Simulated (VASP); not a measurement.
# I (P6/mmm) in VASP: a series of runs

Runs on I. Level: LDA. Tasks: relaxation of cell and atoms.

Everything below comes from runs of VASP 6.6.1. Logs are shortened: lines on timing, memory, paths and dates and some standing lists are left out, and cuts for length are marked.

## (1) The cell of the first run

The structure is hexagonal, space group P6/mmm (No. 191). The conventional cell has a = 3.438 Å, b = 3.438 Å, c = 3.232 Å, α = 90.00°, β = 90.00°, γ = 120.00°. Within 4.3 Å of I (site symmetry 6/mmm) lie 8 I at 3.23 to 3.44 Å.

## (2) Relaxation of cell and atoms, LDA, target pressure -0.79 GPa, at which the enthalpy is minimised

The input, INCAR:

```
SYSTEM = I
PREC = Accurate ; ENCUT = 500
EDIFF = 1E-7 ; ISMEAR = -1
SIGMA = 0.1 ; LREAL = .False.
LASPH = .True. ; NELM = 120
ALGO = Normal ; ISIF = 3
LWAVE = .False. ; LCHARG = .False.
IBRION = 2 ; NSW = 60
EDIFFG = -0.005 ; PSTRESS = -7.9
GGA_COMPAT = .False. ; NELMIN = 4
```

The input, KPOINTS:

```
Automatic mesh
0
Gamma
  13 13 12
  0 0 0
```

The input, POSCAR:

```
I
1.0
    3.4380094994      0.0000000000      0.0000000000
   -1.7190047497      2.9774035650      0.0000000000
    0.0000000000      0.0000000000      3.2317289295
I
1
Direct
    0.0000000000      0.0000000000      0.0000000000
```

Potentials or basis: VASP PAW LDA potentials, release 64 (I).

Run with:

```console
cat potpaw_LDA.64/I/POTCAR > POTCAR
mpirun -np 1 vasp_std > vasp.out
```

OUTCAR:

```text
SYSTEM = I
   PREC = Accurate
   ENCUT = 500
   EDIFF = 1E-7
   ISMEAR = -1
   LREAL = .False.
   LASPH = .True.
   NELM = 120
   ISIF = 3
   IBRION = 2
   NSW = 60
   EDIFFG = -0.005
   PSTRESS = -7.9
   NELMIN = 4

 ion  position               nearest neighbor table
   1  0.000  0.000  0.000-

  LATTYP: Found a hexagonal cell.
 ALAT       =     3.4380094994
 C/A-ratio  =     0.9400000000

  Lattice vectors:

 A1 = (   3.4380094994,   0.0000000000,   0.0000000000)
 A2 = (  -1.7190047497,   2.9774035650,   0.0000000000)
 A3 = (   0.0000000000,   0.0000000000,   3.2317289295)

Analysis of symmetry for initial positions (statically):
=====================================================================
 Subroutine PRICEL returns:
 Original cell was already a primitive cell.

 Routine SETGRP: Setting up the symmetry group for a
 hexagonal supercell.

 Subroutine GETGRP returns: Found 24 space group operations
 (whereof 24 operations were pure point group operations)
 out of a pool of 24 trial point group operations.

The static configuration has the point symmetry D_6h.

Analysis of symmetry for dynamics (positions and initial velocities):
=====================================================================
 Subroutine PRICEL returns:
 Original cell was already a primitive cell.

 Routine SETGRP: Setting up the symmetry group for a
 hexagonal supercell.

 Subroutine GETGRP returns: Found 24 space group operations
 (whereof 24 operations were pure point group operations)
 out of a pool of 24 trial point group operations.

The dynamic configuration has the point symmetry D_6h.

 Subroutine INISYM returns: Found 24 space group operations
 (whereof 24 operations are pure point group operations),
 and found     1 'primitive' translations

----------------------------------------------------------------------------------------

                                     Primitive cell

  volume of cell :      33.0811

  direct lattice vectors                    reciprocal lattice vectors
     3.438009499  0.000000000  0.000000000     0.290865979  0.167931551  0.000000000
    -1.719004750  2.977403565  0.000000000     0.000000000  0.335863103  0.000000000
     0.000000000  0.000000000  3.231728930     0.000000000  0.000000000  0.309431893

  length of vectors
     3.438009499  3.438009499  3.231728930     0.335863103  0.335863103  0.309431893

  position of ions in fractional coordinates (direct lattice)
     0.000000000  0.000000000  0.000000000

  ion indices of the primitive-cell ions
   primitive index   ion index
                 1           1

----------------------------------------------------------------------------------------

 KPOINTS: Automatic mesh

Automatic generation of k-mesh.
 Grid dimensions read from file:
 generate k-points for:   13   13   12

 Generating k-lattice:

  Cartesian coordinates                     Fractional coordinates (reciprocal lattice)
     0.022374306  0.012917812  0.000000000     0.076923077  0.000000000  0.000000000
     0.000000000  0.025835623  0.000000000     0.000000000  0.076923077  0.000000000
     0.000000000  0.000000000  0.025785991     0.000000000  0.000000000  0.083333333

  Length of vectors
     0.025835623  0.025835623  0.025785991

  Shift w.r.t. Gamma in fractional coordinates (k-lattice)
     0.000000000  0.000000000  0.000000000

 Subroutine IBZKPT returns following result:
 ===========================================

 Found    147 irreducible k-points:

 Following reciprocal coordinates:
            Coordinates               Weight
  0.000000  0.000000  0.000000      1.000000
  0.076923 -0.000000  0.000000      6.000000
  0.153846 -0.000000  0.000000      6.000000
  0.230769  0.000000  0.000000      6.000000
  0.307692 -0.000000  0.000000      6.000000
  0.384615 -0.000000  0.000000      6.000000
[... 16 lines left out ...]
  0.076923 -0.000000  0.083333     12.000000
  0.153846 -0.000000  0.083333     12.000000
 [... further k-points ...]
   k-points           NKPTS =    147   k-points in BZ     NKDIM =    147   number of bands    NBANDS=      7
   number of dos      NEDOS =    301   number of ions     NIONS =      1
   total plane-waves  NPLWV =  18816
   dimension x,y,z NGX =    28 NGY =   28 NGZ =   24
   dimension x,y,z NGXF=    56 NGYF=   56 NGZF=   48
   ions per type =               1
   NGX,Y,Z   is equivalent  to a cutoff of  13.54, 13.54, 12.35 a.u.
   NGXF,Y,Z  is equivalent  to a cutoff of  27.08, 27.08, 24.69 a.u.
 SYSTEM =  I
   PREC   = accura    normal or accurate (medium, high low for compatibility)
   ISTART =      0    job   : 0-new  1-cont  2-samecut
   ICHARG =      2    charge: 1-file 2-atom 10-const
   ISPIN  =      1    spin polarized calculation?
   LNONCOLLINEAR =      F non collinear calculations
   LSORBIT =      F    spin-orbit coupling
   LASPH  =      T    aspherical Exc in radial PAW
   ENCUT  =  500.0 eV  36.75 Ry    6.06 a.u.   6.27  6.27  5.89*2*pi/ulx,y,z
   NELM   =    120;   NELMIN=  4; NELMDL= -5     # of ELM steps
   EDIFF  = 0.1E-06   stopping-criterion for ELM
   LREAL  =      F    real-space projection
   EDIFFG = -.5E-02   stopping-criterion for IOM
   NSW    =     60    number of steps for IOM
   IBRION =      2    ionic relax: 0-MD 1-quasi-New 2-CG
   NFREE  =      1    steps in history (QN), initial steepest desc. (CG)
   ISIF   =      3    stress and relaxation
   ISYM   =      2    0-nonsym 1-usesym 2-fastsym
   POTIM  = 0.5000    time-step for ionic-motion
   TEBEG  =    0.0;   TEEND  =   0.0 temperature during run
   PSTRESS=   -7.9 pullay stress
   NELECT =       7.0000    total number of electrons
   NUPDOWN=      -1.0000    fix difference up-down
   EMIN   =  10.00;   EMAX   =-10.00  energy-range for DOS
   EFERMI =   0.00;   METHOD = LEGACY
   ISMEAR =    -1;   SIGMA  =   0.10  broadening in eV -4-tet -1-fermi 0-gaus
   EFERMI_NEDOS =   21; number of points for ismear=-14 and -15
   IALGO  =     38    algorithm
   IMIX   =      4    mixing-type and parameters
     AMIX     =   0.40;   BMIX     =  1.00
     AMIX_MAG =   1.60;   BMIX_MAG =  1.00
  volume/ion in A,a.u.               =      33.08       223.24
  Fermi-wavevector in a.u.,A,eV,Ry     =   0.975546  1.843514 12.948520  0.951689
  Thomas-Fermi vector in A             =   2.106094
   LORBIT       =      0    0 simple, 1 ext, 2 COOP (PROOUT), +10 PAW based schemes
   GGA     = CA    functional components
   LHFCALC =     F    Hartree Fock is set to
   AEXX    =    0.0000 exact exchange contribution
   IVDW    =     0    specifies the selected vdW correction
   LEPSILON=     F    determine dielectric tensor
   LRPA    =     F    only Hartree local field effects (RPA)
 conjugate gradient relaxation of ions
 non-spin polarized calculation
  energy-cutoff  :      500.00
  volume of cell :       33.08
 maximum number of plane-waves:       857
 NGX is ok and might be reduce to    28

--------------------------------------- Ionic step        1  -------------------------------------------

 number of electron       7.0000000 magnetization

 Free energy of the ion-electron system (eV)
  ---------------------------------------------------
  ext. energy  EPLUGINS =         0.00000000
  ---------------------------------------------------
  free energy    TOTEN  =        -1.76309426 eV

  energy without entropy =       -1.73311896  energy(sigma->0) =       -1.74810661

------------------------ aborting loop because EDIFF is reached ----------------------------------------

  FORCE on cell =-STRESS in cart. coord.  units (eV):
  Direction    XX          YY          ZZ          XY          YZ          ZX
  --------------------------------------------------------------------------------------
  -------------------------------------------------------------------------------------
  Total        0.7523730      0.7523730     -0.4173023      0.0000000      0.0000000      0.0000000
  in kB       36.4388014     36.4388014    -20.2107164      0.0000000      0.0000000      0.0000000
  external PRESSURE =      25.4556288 kB  Pullay stress =      -7.9000000 kB
[... 22 lines left out ...]
  enthalpy is  TOTEN    =        -1.9262101276 eV   P V=       -0.1631158679

--------------------------------------- Ionic step        2  -------------------------------------------

 number of electron       7.0000000 magnetization

 E-fermi :   4.4878     XC(G=0):  -9.2149

 val. band max:        4.4361561787   @ k =   0.2308   0.0769   0.3333
 cond. band min:       4.4902306204   @ k =   0.3077   0.0769   0.5000
 fundamental gap:      0.0540744417
 Fermi energy:         4.4878291320

 k-point     1 :       0.0000    0.0000    0.0000
  band No.  band energies     occupation
      1      -9.4353      2.00000
      2       4.6424      0.35138
      3       4.6424      0.35138
      4       5.3659      0.00031
      5      10.3903      0.00000
      6      11.4949      0.00000
      7      13.6093      0.00000
[... 221 lines left out ...]
 k-point    24 :       0.1538   -0.0000    0.0833
  band No.  band energies     occupation
      1      -9.1534      2.00000
      2       3.2089      1.99999
      3       4.3698      1.52992
      4       4.8100      0.07672
      5      11.3856      0.00000
      6      12.5945      0.00000
      7      13.0272      0.00000

 [... further k-points ...]

------------------------ aborting loop because EDIFF is reached ----------------------------------------

  FORCE on cell =-STRESS in cart. coord.  units (eV):
  Direction    XX          YY          ZZ          XY          YZ          ZX
  --------------------------------------------------------------------------------------
  -------------------------------------------------------------------------------------
  Total        0.3447965      0.3447965     -1.2192420      0.0000000      0.0000000      0.0000000
  in kB       15.5064908     15.5064908    -54.8328156      0.0000000      0.0000000      0.0000000
  external PRESSURE =      -0.0399447 kB  Pullay stress =      -7.9000000 kB
[... 53 lines left out ...]
  FREE ENERGIE OF THE ION-ELECTRON SYSTEM (eV)
  ---------------------------------------------------
  free  energy   TOTEN  =        -1.8594282799 eV

  energy  without entropy=       -1.8170994558  energy(sigma->0) =       -1.83826387

  enthalpy is  TOTEN    =        -2.0652993480 eV   P V=       -0.2058710681

[... ionic steps 4 to 11 ...]

--------------------------------------- Ionic step       12  -------------------------------------------

 number of electron       7.0000000 magnetization

------------------------ aborting loop because EDIFF is reached ----------------------------------------

  FORCE on cell =-STRESS in cart. coord.  units (eV):
  Direction    XX          YY          ZZ          XY          YZ          ZX
  --------------------------------------------------------------------------------------
  -------------------------------------------------------------------------------------
  Total       -0.2095985     -0.2095985     -0.2050922      0.0000000     -0.0000000     -0.0000000
  in kB       -7.8125121     -7.8125121     -7.6445461      0.0000000     -0.0000000     -0.0000000
  external PRESSURE =       0.1434766 kB  Pullay stress =      -7.9000000 kB
[... 59 lines left out ...]
  enthalpy is  TOTEN    =        -2.1358578463 eV   P V=       -0.2119330636

--------------------------------------- Ionic step       14  -------------------------------------------

 number of electron       7.0000000 magnetization

 Free energy of the ion-electron system (eV)
  ---------------------------------------------------
  ext. energy  EPLUGINS =         0.00000000
  ---------------------------------------------------
  free energy    TOTEN  =        -1.92393707 eV

  energy without entropy =       -1.90125125  energy(sigma->0) =       -1.91259416

 E-fermi :   2.5880     XC(G=0):  -8.3154

 val. band max:        2.5779737688   @ k =   0.3077   0.0769   0.5000
 cond. band min:       2.6180312777   @ k =   0.3846  -0.0000   0.5000
 fundamental gap:      0.0400575089
 Fermi energy:         2.5879796856

 k-point     1 :       0.0000    0.0000    0.0000
  band No.  band energies     occupation
      1     -11.2932      2.00000
      2       0.9885      2.00000
      3       0.9885      2.00000
      4       6.0088      0.00000
      5       6.5164      0.00000
      6      10.3363      0.00000
      7      10.3363      0.00000
[... 221 lines left out ...]
 k-point    24 :       0.1538   -0.0000    0.0833
  band No.  band energies     occupation
      1     -11.1102      2.00000
      2       0.4125      2.00000
      3       0.9581      2.00000
      4       4.9557      0.00000
      5       7.4960      0.00000
      6       9.6757      0.00000
      7      11.0704      0.00000

 [... further k-points ...]

------------------------ aborting loop because EDIFF is reached ----------------------------------------

  FORCE on cell =-STRESS in cart. coord.  units (eV):
  Direction    XX          YY          ZZ          XY          YZ          ZX
  --------------------------------------------------------------------------------------
  -------------------------------------------------------------------------------------
  Total       -0.2097949     -0.2097949     -0.2086917     -0.0000000      0.0000000      0.0000000
  in kB       -7.8207553     -7.8207553     -7.7796297     -0.0000000      0.0000000      0.0000000
  external PRESSURE =       0.0929532 kB  Pullay stress =      -7.9000000 kB
[... 16 lines left out ...]
  FREE ENERGIE OF THE ION-ELECTRON SYSTEM (eV)
  ---------------------------------------------------
  free  energy   TOTEN  =        -1.9239370651 eV

  energy  without entropy=       -1.9012512539  energy(sigma->0) =       -1.91259416

  enthalpy is  TOTEN    =        -2.1358577830 eV   P V=       -0.2119207180

 reached required accuracy - stopping structural energy minimisation
```

It took 3.1 min on 1 thread of Intel Xeon 8481C, shared host; peak memory 0.17 GiB.

Results:

```
Free energy                                                : -1.9239 eV
Relaxed volume                                             : 42.98 Å³/atom
Relaxed cell                                               : a = 4.147 Å, b = 4.147 Å, c = 2.885 Å, α = 90.00°, β = 90.00°, γ = 120.00°
Space group after relaxing (to 0.1 Å)                      : P6/mmm (No. 191)
Energy change on relaxing (the run minimises the enthalpy) : -160.8 meV/atom
Ionic steps                                                : 14
Pressure after relaxing                                    : -0.8 GPa
Band gap on the k mesh                                     : zero (an odd number of electrons rules out a gap without spin polarisation)
```

The path:
| step | energy change (eV) | largest force (eV/Å) | pressure (GPa) | volume (Å³) |
| --- | --- | --- | --- | --- |
| 1 | 0.0000 | 0.0000 | 1.76 | 33.08 |
| 2 | -0.0582 | 0.0000 | -0.79 | 35.63 |
| 3 | -0.0963 | 0.0000 | -3.07 | 41.75 |
| 4 | -0.1442 | 0.0000 | -2.09 | 42.00 |
| 5 | -0.1645 | 0.0000 | -0.58 | 42.14 |
| 6 | -0.1645 | 0.0000 | -0.67 | 42.13 |
| 7 | -0.1642 | 0.0000 | -0.69 | 42.22 |
| 8 | -0.1630 | 0.0000 | -0.77 | 42.49 |
| 9 | -0.1604 | 0.0000 | -0.92 | 43.04 |
| 10 | -0.1613 | 0.0000 | -0.86 | 42.86 |
| 11 | -0.1612 | 0.0000 | -0.83 | 42.91 |
| 12 | -0.1608 | 0.0000 | -0.78 | 42.98 |
| 13 | -0.1608 | 0.0000 | -0.78 | 42.98 |
| 14 | -0.1608 | 0.0000 | -0.78 | 42.98 |

Final structure:
```
I
1.0
     4.14737    0.00000    0.00000
    -2.07369    3.59173    0.00000
     0.00000    0.00000    2.88523
I
1
Direct
  0.00000 0.00000 0.00000
```

Caveat: the cell is relaxed towards a set pressure, so the run minimises the enthalpy, not the energy; the volume moved by over 15 % at a fixed basis, so the end points are rough; spin-orbit coupling is left out, which moves the levels of the heavy elements; an odd number of electrons without spin polarisation forces a metal; a magnetic or distorted state may lie lower.

## (3) Relaxation of cell and atoms, LDA, target pressure -0.79 GPa, at which the enthalpy is minimised

This run uses another cell than the first one, of 43.09 Å³/atom.

The input, INCAR:

```
ALGO = Normal
EDIFF = 1E-7
EDIFFG = -0.005
ENCUT = 500
GGA_COMPAT = False
IBRION = 2
ISIF = 3
ISMEAR = -1
LASPH = True
LCHARG = False
LREAL = False
LWAVE = False
NELM = 120
NELMIN = 4
NSW = 32
PREC = Accurate
PSTRESS = -7.9
SIGMA = 0.1
```

The input, KPOINTS:

```
k-points
0
Gamma
  13 13 12
```

The input, POSCAR:

```
I
1.0
    4.1516187450      0.0000000000      0.0000000000
   -2.0758093725      3.5954073000      0.0000000000
    0.0000000000      0.0000000000      2.8869987542
I
1
Direct
    0.0000000000      0.0000000000      0.0000000000
```

Potentials or basis: VASP PAW LDA potentials, release 64 (I).

Run with:

```console
cat potpaw_LDA.64/I/POTCAR > POTCAR
mpirun -np 1 vasp_std > vasp.out
```

Run time: 50 s. Hardware: 1 thread of Intel Xeon 8481C, shared host; peak memory 0.17 GiB.

It converged, with:

| Property | Result |
| --- | --- |
| Free energy | -1.9241 eV |
| Relaxed volume | 43.07 Å³/atom |
| Relaxed cell | a = 4.152 Å, b = 4.152 Å, c = 2.885 Å, α = 90.00°, β = 90.00°, γ = 120.00° |
| Space group after relaxing (to 0.1 Å) | P6/mmm (No. 191) |
| Energy change on relaxing (the run minimises the enthalpy) | -0.1 meV/atom |
| Ionic steps | 3 |
| Pressure after relaxing | -0.8 GPa |
| Band gap on the k mesh | zero (an odd number of electrons rules out a gap without spin polarisation) |

Step by step:
```csv
step,energy change (eV),largest force (eV/Å),pressure (GPa),volume (Å³)
1,0.0000,0.0000,-0.82,43.09
2,-0.0002,0.0000,-0.74,43.05
3,-0.0001,0.0000,-0.79,43.07
```

Final structure:
```cif
data_structure
_symmetry_space_group_name_H-M 'P 1'
_symmetry_Int_Tables_number 1
_cell_length_a 4.1518
_cell_length_b 4.1518
_cell_length_c 2.8853
_cell_angle_alpha 90.000
_cell_angle_beta 90.000
_cell_angle_gamma 120.000
_cell_volume 43.07
loop_
_atom_site_label
_atom_site_type_symbol
_atom_site_fract_x
_atom_site_fract_y
_atom_site_fract_z
_atom_site_occupancy
I1 I 0.00000 0.00000 0.00000 1
```

Levels at points of the mesh, in eV from the Fermi level:
| k point | band 1 | band 2 | band 3 | band 4 | band 5 | band 6 | band 7 |
| --- | --- | --- | --- | --- | --- | --- | --- |
| (0.00, 0.00, 0.00) | -13.88 | -1.60 | -1.60 | 3.43 | 3.93 | 7.75 | 7.75 |
| (0.00, 0.00, 0.50) | -11.18 | -6.01 | 0.45 | 0.45 | 8.16 | 8.19 | 8.51 |

Caveat: the cell is relaxed towards a set pressure, so the run minimises the enthalpy, not the energy; spin-orbit coupling is left out, which moves the levels of the heavy elements; an odd number of electrons without spin polarisation forces a metal; a magnetic or distorted state may lie lower.

(Continued in part 2 of 2.)

The gap in the log of VASP goes by the Fermi energy; the results here count the filled bands.